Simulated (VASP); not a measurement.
Sc: single point with PBE

Crystal: Sc.

```
Sc
1.0
     0.00000    2.98142    2.98142
     2.98142    0.00000    2.98142
     2.98142    2.98142    0.00000
Sc
2
Direct
  0.87500 0.87500 0.87500
  0.12500 0.12500 0.12500
```

This isn't the form of Sc at room conditions, which is hcp.

| Property | Result |
| --- | --- |
| Program | VASP 6.6.1 |
| Task | single point |
| Functional | PBE |
| Potentials or basis | VASP PAW PBE potentials, release 64 (Sc_sv) |
| Cutoff | 520 eV |
| k mesh | 12 × 12 × 12 |
| Occupations | fermi-dirac, width 0.08 eV |
| Spin | no spin polarisation |

```json
{
 "Pressure": "4.1 GPa",
 "Band gap on the k mesh": "zero (bands 11 and 12 overlap by 0.78 eV)"
}
```

Levels at points of the mesh, in eV from the Fermi level:
| k point | band 8 | band 9 | band 10 | band 11 | band 12 | band 13 | band 14 | band 15 |
| --- | --- | --- | --- | --- | --- | --- | --- | --- |
| (0.00, 0.00, 0.00) | -27.79 | -4.41 | -0.20 | -0.20 | 0.37 | 0.37 | 0.37 | 2.05 |
| (0.50, 0.00, 0.00) | -27.69 | -1.58 | -1.22 | -0.23 | -0.23 | 0.43 | 0.43 | 0.86 |
| (0.50, 0.50, 0.00) | -27.59 | -1.49 | -1.49 | 0.46 | 0.46 | 0.55 | 0.55 | 1.98 |

It took 26 s on 1 thread of Intel Xeon 8481C, with other jobs on the host, peak memory 0.21 GiB.

Caveat: the cell stands under pressure.
